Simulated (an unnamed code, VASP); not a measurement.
# Two plane-wave programs on BAs

```xyz
2
Lattice="0.0000 2.3660 2.3660 2.3660 0.0000 2.3660 2.3660 2.3660 0.0000" Properties=species:S:1:pos:R:3 pbc="T T T"
B     0.0000    0.0000    0.0000
As    1.1830    1.1830    1.1830
```

Alike in both runs: functional LDA; k mesh 10 × 10 × 10; occupations gaussian, width 0.02 eV; no spin polarisation.

The unnamed code relaxed the structure, and its values are those at the end. VASP's run is a single point on that final structure, the one shown.

|  | VASP | unnamed code |
| --- | --- | --- |
| version | VASP 6.6.1 | unnamed code |
| potentials or method | VASP PAW LDA potentials, release 64 (B, As_d) | scalar-relativistic, plane waves, PAW |
| plane-wave cutoff (eV) | 560 | 420 |
| valence electrons in the cell | 18 | 18 |

|  | VASP | unnamed code | unnamed code less VASP |
| --- | --- | --- | --- |
| gap on the k mesh at the Fermi level (eV) | 1.10 | 1.11 | +0.004 |
| least direct gap on the mesh (eV) | 3.29 | 3.29 | +0.003 |
| pressure (GPa) | 1.1 | 0.0 | -1.09 |

The unnamed code warns that its potentials were made for another functional, while VASP's fit it. LDA's correlation is that of Perdew and Zunger in VASP and of Perdew and Wang (1992) in the unnamed code.

Time and hardware:

|  | unnamed code | VASP |
| --- | --- | --- |
| wall time | 3.6 s | not given |
| run on | 2 threads | 1 core |
| processor | AMD EPYC 7R13 (Zen 3) | Intel Xeon Platinum 8375C (Ice Lake) |
| launch command | `dft run input.yaml --threads 2 --pin off --max-ram 32768MiB --backend cpu --events-out ev --progress --plain --runs-dir out` | `mpirun -np 1 vasp_std > vasp.out` |

Each run was timed once on a shared host, so it is rough. The unnamed code's time covers its whole relaxation, of 5 steps. The unnamed code was a development build.
